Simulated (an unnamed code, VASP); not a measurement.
## One calculation of GaAs, two programs

```
Ga As
1.0
     0.11009    2.82985    2.82985
     2.82985    0.11009    2.82985
     2.82985    2.82985    0.11009
Ga As
1 1
Direct
  0.00283 0.00283 0.00283
  0.24717 0.24717 0.24717
```

Change from the starting cell: epitaxial_111 strain -4.0%.

Alike in both runs: task single point; functional PBE; k mesh 8 × 8 × 8; occupations fermi-dirac, width 0.02 eV; no spin polarisation.

|  | VASP | unnamed code |
| --- | --- | --- |
| version | VASP 6.6.1 | unnamed code |
| potentials or method | VASP PAW PBE potentials, release 64 (Ga_d, As) | plane waves, PAW |
| plane-wave cutoff (eV) | 520 | 420 |
| valence electrons in the cell | 18 | 28 |

```tsv
	VASP	unnamed code	unnamed code less VASP
pressure (GPa)	8.4	8.2	-0.25
traceless stress, the component that is largest in VASP (GPa)	-2.50	-2.50	-0.001
rms of the force components (eV/Å)	0.026	0.025	-0.0008
```

Atom by atom the forces differ by 0.001 eV/Å (rms over components). With one functional, cell and mesh, what is left measures potentials, basis and numerics. VASP's potentials hold 18 valence electrons a cell and the unnamed code's 28, so a difference there can come from the potentials and not from the codes.

Run times:

- unnamed code: 2.2 s of wall time on 2 threads of an AMD EPYC 7R13 (Zen 3), started by `dft run input.yaml --threads 2 --pin off --max-ram 29491MiB --backend cpu --events-out ev --progress --plain --runs-dir out`.

Each time is that of a single run on a shared host, so it is rough. A run may also have computed things that aren't shown. The unnamed code was a development build.
